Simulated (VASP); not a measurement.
A run of VASP 6.6.1 is set up as follows.

Contents of INCAR:

```
SYSTEM = Si7Ni13
ALGO     = Normal         ! electronic algorithm
DIPOL    = 0.5 0.5 0.500
EDIFF    = 1E-6           ! SCF threshold, eV
EDIFFG   = -0.02          ! ionic threshold
ENCUT    = 520            ! plane-wave cutoff, eV
GGA      = PS             ! functional
IBRION   = 2              ! ionic algorithm
IDIPOL   = 3            
ISIF     = 2              ! what is computed and relaxed
ISMEAR   = 0              ! smearing method
LASPH    = .True.         ! aspherical terms in the spheres
LCHARG   = .False.        ! write CHGCAR
LDIPOL   = .True.       
LREAL    = Auto         
LUSENCCL = .False.      
LWAVE    = .False.        ! write WAVECAR
NELM     = 100            ! most SCF steps
NSW      = 80             ! ionic steps
PREC     = Accurate       ! precision mode
SIGMA    = 0.1            ! smearing width, eV
```

Contents of KPOINTS:

```
k-points
0
Gamma
  9 9 1
  0 0 0
```

File POSCAR:

```
Si7Ni13
1.0
    3.8684636528      0.0000000000      0.0000000000
   -1.9342318264      3.3501877970      0.0000000000
    0.0000000000      0.0000000000     29.7509557750
Si Ni
7 13
Direct
    0.6666666667      0.3333333333      0.2520927414
    0.3333333333      0.6666666667      0.3347284943
    0.6666666667      0.3333333333      0.4173642471
    0.3333333333      0.6666666667      0.5000000000
    0.6666666667      0.3333333333      0.5826357529
    0.3333333333      0.6666666667      0.6652715057
    0.6666666667      0.3333333333      0.7479072586
    0.3333333333      0.6666666667      0.2520927414
    0.0000000000      0.0000000000      0.2934106178
    0.6666666667      0.3333333333      0.3347284943
    0.0000000000      0.0000000000      0.3760463707
    0.3333333333      0.6666666667      0.4173642471
    0.0000000000      0.0000000000      0.4586821236
    0.6666666667      0.3333333333      0.5000000000
    0.0000000000      0.0000000000      0.5413178764
    0.3333333333      0.6666666667      0.5826357529
    0.0000000000      0.0000000000      0.6239536293
    0.6666666667      0.3333333333      0.6652715057
    0.0000000000      0.0000000000      0.7065893822
    0.3333333333      0.6666666667      0.7479072586
```

Potentials or basis: VASP PAW PBE potentials, release 64 (Si, Ni).

The run is started by

```bash
$ cat potpaw_PBE.64/Si/POTCAR potpaw_PBE.64/Ni/POTCAR > POTCAR
$ mpirun -np 1 vasp_std > vasp.out
```

**Question.** What does it give for the band gap on the k mesh?

**Answer.** Zero (bands 79 and 80 overlap by 3.24 eV).

**Question.** Estimate the energy gained by relaxing.

**Answer.** 18.8 meV/atom.

Final structure:
```
Si Ni
1.0
     3.86846    0.00000    0.00000
    -1.93423    3.35019    0.00000
     0.00000    0.00000   29.75096
Si Ni
7 13
Direct
  0.66667 0.33333 0.25810
  0.33333 0.66667 0.33396
  0.66667 0.33333 0.41834
  0.33333 0.66667 0.50000
  0.66667 0.33333 0.58166
  0.33333 0.66667 0.66604
  0.66667 0.33333 0.74190
  0.33333 0.66667 0.25381
  0.00000 0.00000 0.28852
  0.66667 0.33333 0.33578
  0.00000 0.00000 0.37430
  0.33333 0.66667 0.41581
  0.00000 0.00000 0.45815
  0.66667 0.33333 0.50000
  0.00000 0.00000 0.54185
  0.33333 0.66667 0.58419
  0.00000 0.00000 0.62570
  0.66667 0.33333 0.66422
  0.00000 0.00000 0.71148
  0.33333 0.66667 0.74619
```

 Spin polarisation is off, so any magnetic state and its effect on volume and gap are missing.

Run time: the PBEsol relaxation behind this (20 atoms in its input) took 46 min on one NVIDIA H100 GPU, with one MPI rank of Intel Xeon Platinum 8481C (Sapphire Rapids). The host and GPU were shared with other jobs, which can slow a run.
